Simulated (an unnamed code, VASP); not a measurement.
# Si2W in VASP and in the unnamed code

```xyz
9
Lattice="4.4733 0.0000 0.0000 -2.2367 3.8740 0.0000 0.0000 0.0000 6.7986" Properties=species:S:1:pos:R:3 pbc="T T T"
Si    2.2367    2.3586    3.3993
Si   -0.9243    3.1163    5.6655
Si    0.9243    3.1163    1.1331
Si    0.0000    1.5154    3.3993
Si    3.1609    0.7577    5.6655
Si    1.3124    0.7577    1.1331
W    -1.1183    1.9370    1.1331
W     1.1183    1.9370    5.6655
W     2.2367    0.0000    3.3993
```

Alike in both runs: task single point; functional LDA; k mesh 9 × 9 × 6; occupations gaussian, width 0.03 eV; no spin polarisation.

```csv
,VASP,unnamed code
version,VASP 6.6.1,unnamed code
potentials or method,"VASP PAW LDA potentials, release 64 (Si, W_sv), cutoff 520 eV","scalar-relativistic, plane waves, PAW"
valence electrons in the cell,66,66
```

The unnamed code gave:

| Quantity | Value |
| --- | --- |
| gap on the k mesh at the Fermi level (eV) | 0.25 |
| least direct gap on the mesh (eV) | 0.78 |
| pressure (GPa) | 10.7 |
| traceless stress, the component that is largest in VASP (GPa) | -13.59 |
| rms of the force components (eV/Å) | 1.941 |

Q: Estimate VASP's values.

A: gap on the k mesh at the Fermi level (eV): 0.26; least direct gap on the mesh (eV): 0.79; pressure (GPa): 11.4; traceless stress, the component that is largest in VASP (GPa): -13.62; rms of the force components (eV/Å): 1.949.

LDA's correlation is that of Perdew and Zunger in VASP and of Perdew and Wang (1992) in the unnamed code. Atom by atom the forces differ by 0.008 eV/Å (rms over components).

Neither program's run includes spin-orbit coupling.

Run times:

|  | VASP | unnamed code |
| --- | --- | --- |
| wall time | not given | 11 s |
| run on | 1 core | 4 threads |
| processor | Intel Xeon Platinum 8559C (Emerald Rapids) | Arm Neoverse N1 |
| launch command | `mpirun -np 1 vasp_std > vasp.out` | `dft run input.yaml --threads 4 --pin off --max-ram 8192MiB --backend cpu --events-out ev --progress --plain --runs-dir out` |

Each run was timed once on a host shared with other jobs, which can slow it. A run may also have computed things that aren't shown. The unnamed code was a development build.
